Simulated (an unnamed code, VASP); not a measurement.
# AgRh: VASP beside the unnamed code

POSCAR

```
AgRh
1.0
    2.7775881998      0.0000000000      0.0000000000
   -1.3887940999      2.4054619423      0.0000000000
    0.0000000000      0.0000000000      4.8086020000
Ag Rh
1 1
Direct
    0.0000000000      0.0000000000      0.5000000000
    0.6666666667      0.3333333333      0.0000000000
```

The input INCAR.step1:

```
PREC = Accurate ; ENCUT = 400
EDIFF = 1E-5 ; ISMEAR = -1
SIGMA = 0.05 ; LREAL = False
LASPH = True ; NELM = 120
ALGO = Normal ; ISIF = 2
LWAVE = True ; LCHARG = False
NBANDS = 20 ; GGA = PE
GGA_COMPAT = False
```

INCAR.step2

```
PREC = Accurate ; ENCUT = 400
EDIFF = 1E-6 ; ISMEAR = -1
SIGMA = 0.05 ; LREAL = False
LASPH = True ; NELM = 120
ALGO = Normal ; ISIF = 2
LWAVE = False ; LCHARG = False
GGA = PS ; LHFCALC = True
AEXX = 0.25 ; HFSCREEN = 0.207
PRECFOCK = Normal ; NBANDS = 20
ISTART = 1 ; GGA_COMPAT = False
```

KPOINTS

```
regular mesh
0
Gamma
  6 6 3
```

The input input:

```
crystal:
  lattice:
    - [2.7775881998, 0.0, 0.0]
    - [-1.3887940999, 2.4054619423, 0.0]
    - [0.0, 0.0, 4.808602]
  atoms:
    - { symbol: Ag, position: [0.0, 0.0, 0.5] }
    - { symbol: Rh, position: [0.6666666667, 0.3333333333, 0.0] }
hamiltonian:
  xc:
    exchange: hjs_pbesol
    correlation: pbesol
    exx: { coeff: 0.25, omega: 0.207 }
  pseudopotentials: { kind: paw }
kpoints:
  mp_grid: { grid: [6, 6, 3] }
  band_path:
    path:
      - [[0.0, 0.0, 0.0], [0.5, 0.0, 0.0], [0.3333333333, 0.3333333333, 0.0], [0.0, 0.0, 0.0], [0.0, 0.0, 0.5], [0.5, 0.0, 0.5], [0.3333333333, 0.3333333333, 0.5], [0.0, 0.0, 0.5]]
      - [[0.5, 0.0, 0.5], [0.5, 0.0, 0.0]]
      - [[0.3333333333, 0.3333333333, 0.0], [0.3333333333, 0.3333333333, 0.5]]
    npoints: 4
scf:
  occupations: { method: fermi_dirac, width: 0.05 }
  n_extra_bands: 6
output:
  forces: true
  stress: true
  eigenvalues: true
  fatbands: false
  write_density: true
  write_potential: true
  elf: true
  volumetric_format: npy
```

Alike in both runs: functional PBEsol-based screened hybrid with a share of 0.25 of exact exchange and HFSCREEN = 0.207; k mesh 6 × 6 × 3; occupations fermi-dirac, width 0.05 eV; no spin polarisation.

|  | VASP | unnamed code |
| --- | --- | --- |
| version | VASP 6.6.1 | unnamed code |
| potentials or method | VASP PAW PBE potentials, release 64 (Ag, Rh_pv) | unnamed-code PAW |
| plane-wave cutoff (eV) | 400 | 420 |
| valence electrons in the cell | 26 | 36 |
| task | single point | band structure |

```tsv
	VASP	unnamed code	unnamed code less VASP
gap on the k mesh at the Fermi level (eV)	none	none	-
pressure (GPa)	-12.7	-12.1	+0.62
traceless stress, the component that is largest in VASP (GPa)	2.46	2.43	-0.029
```

VASP's potentials were made for PBE, not for PBEsol-based screened hybrid. A gap of «none» marks a metal or a gap that the smearing closes. With one functional, cell and mesh, what is left measures potentials, basis and numerics. VASP's potentials hold 26 valence electrons a cell and the unnamed code's 36, so a difference there can come from the potentials and not from the codes.

The k mesh is coarse, so the values compare programs but aren't converged.

Cost of the runs:

|  | VASP | unnamed code |
| --- | --- | --- |
| wall time | not given | 30 s |
| run on | 1 core | 2 threads |
| processor | virtual AMD Turin | AMD EPYC 7R13 (Zen 3) |
| GPUs | none | 1 NVIDIA H100 GPU |
| launch command | `mpirun -np 1 vasp_std > vasp.out` | not recorded |

Each run was timed once on a shared host, so it is rough. A run may also have computed things that aren't shown. The unnamed code was a development build.
